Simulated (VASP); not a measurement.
Sr3Te, 4 atoms in the cell. Symmetry: Pm-3m, No. 221, cubic system. The conventional cell has a = 5.490 Å, b = 5.490 Å, c = 5.490 Å, α = 90.00°, β = 90.00°, γ = 90.00°. Sr (site symmetry 4/mmm) has 8 Sr at 3.88 Å and 4 Te at 3.88 Å within 5.1 Å. Within 5.1 Å of Te (site symmetry m-3m) lie 12 Sr at 3.88 Å. 

* Program: VASP 6.6.1
* Task: single point
* Functional: PBE
* Potentials or basis: VASP PAW PBE potentials, release 64 (Sr_sv, Te)
* Cutoff: 520 eV
* k mesh: 8 × 8 × 8
* Occupations: gaussian, width 0.1 eV
* Spin: no spin polarisation
* Dipole correction: no
* Further INCAR settings: ALGO = Fast; EDIFF = 1e-06; NBANDS = 26

Potentials or basis: VASP PAW PBE potentials, release 64 (Sr_sv, Te).

Command:

```sh
$ cat potpaw_PBE.64/Sr_sv/POTCAR potpaw_PBE.64/Te/POTCAR > POTCAR
$ mpirun -np 1 vasp_std > vasp.out
```

Hardware: 1 thread of Intel Xeon 6975P-C, with other jobs on the host.

Problem. How long does it take, and how much memory?

Solution. Wall time 3.4 min on 1 thread of Intel Xeon 6975P-C, on a shared host, peak memory 0.33 GiB. Counts: scf iterations 16, k points 35.
